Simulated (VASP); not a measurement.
Crystal: BaTeH6.

```
Ba Te H
1.0
     0.00000    4.02208    4.02208
     4.02208    0.00000    4.02208
     4.02208    4.02208    0.00000
Ba Te H
1 1 6
Direct
  0.50000 0.50000 0.50000
  0.00000 0.00000 0.00000
  0.74762 0.25238 0.25238
  0.25238 0.74762 0.74762
  0.25238 0.74762 0.25238
  0.74762 0.25238 0.74762
  0.25238 0.25238 0.74762
  0.74762 0.74762 0.25238
```

| Item | Value |
| --- | --- |
| Program | VASP 6.6.1 |
| Task | relaxation of cell and atoms |
| Functional | PBEsol |
| Potentials or basis | VASP PAW PBE potentials, release 64 (Ba_sv, Te, H) |
| Cutoff | 600 eV |
| k mesh | 4 × 4 × 4 |
| Occupations | fermi-dirac, width 0.03 eV |
| Spin | no spin polarisation |

At the start: pressure 12.8 GPa; volume 16.27 Å³/atom.

**Question.** Where does the relaxation end?

**Answer.** Over 9 steps the energy falls by 475.9 meV/atom and the volume is 23.16 Å³/atom (+42.4 %); space group Fm-3m (No. 225, to 0.1 Å) before and after.

Step by step:
```
step  energy change (eV)  largest force (eV/Å)  pressure (GPa)  volume (Å³)
   1              0.0000                2.8515           12.78       130.13
   2             -2.9207                1.2502            3.47       156.13
   3             -3.7255                0.4419           -0.32       181.53
   4             -3.7647                0.3183           -0.79       187.39
   5             -3.7707                0.2665           -0.97       190.11
   6             -3.8051                0.0789           -0.18       185.69
   7             -3.8071                0.0192            0.07       184.39
   8             -3.8073                0.0130            0.05       184.70
   9             -3.8076                0.0011            0.01       185.30
```

Final structure:
```yaml
crystal:
  lattice:
    - [0.00000, 4.52496, 4.52496]
    - [4.52496, 0.00000, 4.52496]
    - [4.52496, 4.52496, 0.00000]
  atoms:
    - { symbol: Ba, position: [0.50000, 0.50000, 0.50000] }
    - { symbol: Te, position: [0.00000, 0.00000, 0.00000] }
    - { symbol: H, position: [0.78596, 0.21404, 0.21404] }
    - { symbol: H, position: [0.21404, 0.78596, 0.78596] }
    - { symbol: H, position: [0.21404, 0.78596, 0.21404] }
    - { symbol: H, position: [0.78596, 0.21404, 0.78596] }
    - { symbol: H, position: [0.21404, 0.21404, 0.78596] }
    - { symbol: H, position: [0.78596, 0.78596, 0.21404] }
```

Caveat: the volume moved by over 15 % at a fixed basis, so the end points are rough; the PAW data sets were made with another functional, which shifts forces and pressure a little.

Run time: the PBEsol cell relaxation behind this (8 atoms in its input) needed 2.4 min of wall time on one MPI rank of Intel Xeon 6975P-C (Granite Rapids). Launch command: `mpirun -np 1 vasp_std > vasp.out`. The host was shared with other jobs, which can slow a run.
